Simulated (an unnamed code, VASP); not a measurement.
One calculation of Bi2Se3, two programs

The input INCAR:

```
SYSTEM = Bi2Se3
ALGO = Normal
EDIFF = 1E-6
ENCUT = 520
GGA = PE
ISIF = 2
ISMEAR = 0
LASPH = .TRUE.
LCHARG = .FALSE.
LREAL = .FALSE.
LWAVE = .FALSE.
NBANDS = 32
NELM = 80
PREC = Accurate
SIGMA = 0.01
```

Contents of KPOINTS:

```
k-points
0
G
  8 8 8
  0 0 0
```

File POSCAR:

```
Bi2Se3
1.0
    2.0711835690      1.1957983911      9.7543162166
   -2.0711835690      1.1957983911      9.7543162166
    0.0000000000     -2.3915967823      9.7543162166
Bi Se
2 3
Direct
    0.3993442181      0.3993442181      0.3993442181
    0.6006557819      0.6006557819      0.6006557819
    0.2141197029      0.2141197029      0.2141197029
    0.7858802971      0.7858802971      0.7858802971
    0.0000000000      0.0000000000      0.0000000000
```

Input for the unnamed code:

```yaml
crystal:
  lattice:
    - [2.071183569, 1.1957983911, 9.7543162166]
    - [-2.071183569, 1.1957983911, 9.7543162166]
    - [0.0, -2.3915967823, 9.7543162166]
  atoms:
    - { symbol: Bi, position: [0.3993442181, 0.3993442181, 0.3993442181] }
    - { symbol: Bi, position: [0.6006557819, 0.6006557819, 0.6006557819] }
    - { symbol: Se, position: [0.2141197029, 0.2141197029, 0.2141197029] }
    - { symbol: Se, position: [0.7858802971, 0.7858802971, 0.7858802971] }
    - { symbol: Se, position: [0.0, 0.0, 0.0] }
kpoints:
  mp_grid: { grid: [8, 8, 8] }
  band_path:
    path:
      - [0.0, 0.0, 0.0]
      - [0.5, 0.5, 0.5]
      - [0.8233141803, 0.1766858197, 0.5]
      - [0.5, -0.1766858197, 0.1766858197]
      - [0.5, 0.0, 0.0]
      - [0.3383429098, -0.3383429098, 0.0]
      - [0.6616570902, 0.0, 0.3383429098]
      - [0.5, 0.0, 0.5]
    npoints: 1
hamiltonian:
  xc: pbe
scf:
  occupations: { method: fixed }
  n_extra_bands: 5
output:
  forces: true
  stress: true
  eigenvalues: true
```

Alike in both runs: task single point; functional PBE; k mesh 8 × 8 × 8; no spin polarisation.

|  | VASP | unnamed code |
| --- | --- | --- |
| version | VASP 6.6.1 | unnamed code |
| potentials or method | VASP PAW PBE potentials, release 64 (Bi_d, Se) | plane waves, PAW |
| plane-wave cutoff (eV) | 520 | 420 |
| occupations | gaussian, width 0.01 eV | fixed |
| valence electrons in the cell | 48 | 78 |

VASP gave:

| Property | Result |
| --- | --- |
| gap on the k mesh at the Fermi level (eV) | 0.34 |
| pressure (GPa) | 2.2 |
| traceless stress, the component that is largest in VASP (GPa) | -0.09 |
| rms of the force components (eV/Å) | 0.075 |

**Question.** What did the unnamed code give for the same quantities?

**Answer.** gap on the k mesh at the Fermi level (eV): 0.34; pressure (GPa): 2.1; traceless stress, the component that is largest in VASP (GPa): -0.09; rms of the force components (eV/Å): 0.070.

Atom by atom the forces differ by 0.006 eV/Å (rms over components). VASP's potentials hold 48 valence electrons a cell and the unnamed code's 78, so a difference there can come from the potentials and not from the codes.

Neither program's run includes spin-orbit coupling.

Time and hardware:

- unnamed code: 9.2 s of wall time on 2 threads of an AMD EPYC 7B13 (Zen 3), started by `dft run input.yaml --threads 2 --pin off --max-ram 3686MiB --backend cpu --events-out ev --progress --plain --runs-dir out`.

Each time is that of a single run on a shared host, so it is rough. A time includes anything else that the run computed. The unnamed code was a development build.
